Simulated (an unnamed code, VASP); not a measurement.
**Zn in VASP and in the unnamed code**

```
CELL_PARAMETERS angstrom
2.78508 0.00000 0.00000
-1.39254 2.41195 0.00000
0.00000 0.00000 4.51182
ATOMIC_POSITIONS crystal
Zn 0.23333 0.61667 0.17500
Zn 0.76667 0.38333 0.82500
```

Alike in both runs: task electric field gradients; functional LDA; k mesh 12 × 12 × 7; occupations gaussian, width 0.001 eV; no spin polarisation.

```csv
,VASP,unnamed code
version,VASP 6.6.1,unnamed code
potentials or method,"VASP PAW LDA potentials, release 64 (Zn)","PAW with the unnamed code's default frozen-core files, scalar-relativistic"
plane-wave cutoff (eV),520,420
valence electrons in the cell,24,24
```

|  | VASP | unnamed code | unnamed code less VASP |
| --- | --- | --- | --- |
| gap on the k mesh at the Fermi level (eV) | none | none | - |
| pressure (GPa) | 20.6 | 19.5 | -1.07 |
| traceless stress, the component that is largest in VASP (GPa) | 25.08 | 24.46 | -0.614 |
| rms of the force components (eV/Å) | 4.244 | 4.128 | -0.1160 |

LDA's correlation is that of Perdew and Zunger in VASP and of Perdew and Wang (1992) in the unnamed code. Atom by atom the forces differ by 0.116 eV/Å (rms over components). A gap of «none» marks a metal or a gap that the smearing closes.

Run times:

- unnamed code: 18 s of wall time on 1 thread of an Arm Neoverse V1, started by `dft run input.yaml --threads 1 --pin off --max-ram 2048MiB --backend cpu --events-out ev --progress --plain --runs-dir out`.

Each time is that of a single run on a host shared with other jobs, which can slow it. A run may also have computed things that aren't shown. The unnamed code was a development build.
